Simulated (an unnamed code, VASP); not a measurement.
LuC: VASP beside the unnamed code

The input INCAR:

```
SYSTEM = LuC
PREC = Accurate
ENCUT = 520
EDIFF = 1E-6
ISMEAR = 0
SIGMA = 0.05
LREAL = .FALSE.
LASPH = .TRUE.
NELM = 80
ALGO = Normal
ISIF = 2
LWAVE = .FALSE.
LCHARG = .FALSE.
GGA = PE
NBANDS = 37
```

File KPOINTS:

```
Automatic mesh
0
G
  8 8 8
  0 0 0
```

Contents of POSCAR:

```
LuC
1.0
    0.0000000000      5.2836788488      5.2836788488
    2.6418394244      0.0000000000      2.6418394244
    2.6418394244      2.6418394244      0.0000000000
Lu C
2 2
Direct
    0.0000000000      0.0000000000      0.0000000000
    0.5000000000      0.0000000000      0.0000000000
    0.1250000000      0.2500000000      0.2500000000
    0.6250000000      0.2500000000      0.2500000000
```

Input for the unnamed code:

```yaml
crystal:
  lattice:
    - [0.0, 5.2836788488, 5.2836788488]
    - [2.6418394244, 0.0, 2.6418394244]
    - [2.6418394244, 2.6418394244, 0.0]
  atoms:
    - { symbol: Lu, position: [0.0, 0.0, 0.0] }
    - { symbol: C, position: [0.125, 0.25, 0.25] }
    - { symbol: Lu, position: [0.5, 0.0, 0.0] }
    - { symbol: C, position: [0.625, 0.25, 0.25] }
basis:
  ecutwfc: 420
  ecutrho_ratio: 4
kpoints:
  mp_grid: { grid: [8, 8, 8] }
hamiltonian:
  xc: pbe
scf:
  occupations: { method: gaussian, width: 0.05 }
output:
  forces: true
  stress: true
  eigenvalues: true
```

Alike in both runs: task single point; functional PBE; k mesh 8 × 8 × 8; occupations gaussian, width 0.05 eV; no spin polarisation.

```csv
,VASP,unnamed code
version,VASP 6.6.1,unnamed code
potentials or method,"VASP PAW PBE potentials, release 64 (Lu, C), cutoff 520 eV","scalar-relativistic, plane waves, PAW"
valence electrons in the cell,58,58
```

```csv
,VASP,unnamed code,unnamed code less VASP
gap on the k mesh at the Fermi level (eV),none,none,-
pressure (GPa),0.6,-0.1,-0.68
```

A gap of «none» marks a metal or a gap that the smearing closes. The functional is the same, so the differences come from potentials, cutoffs and numerics.

Spin-orbit coupling is off throughout.

How long it took:

- unnamed code: 8.4 s of wall time on 2 threads of an Arm Neoverse V2, started by `dft run input.yaml --threads 2 --pin off --max-ram 2662MiB --backend cpu --events-out ev --progress --plain --runs-dir out`.

Each time is that of a single run on a shared host, so it is rough. A time includes anything else that the run computed. The unnamed code was a development build. These times show the scale of the cost.
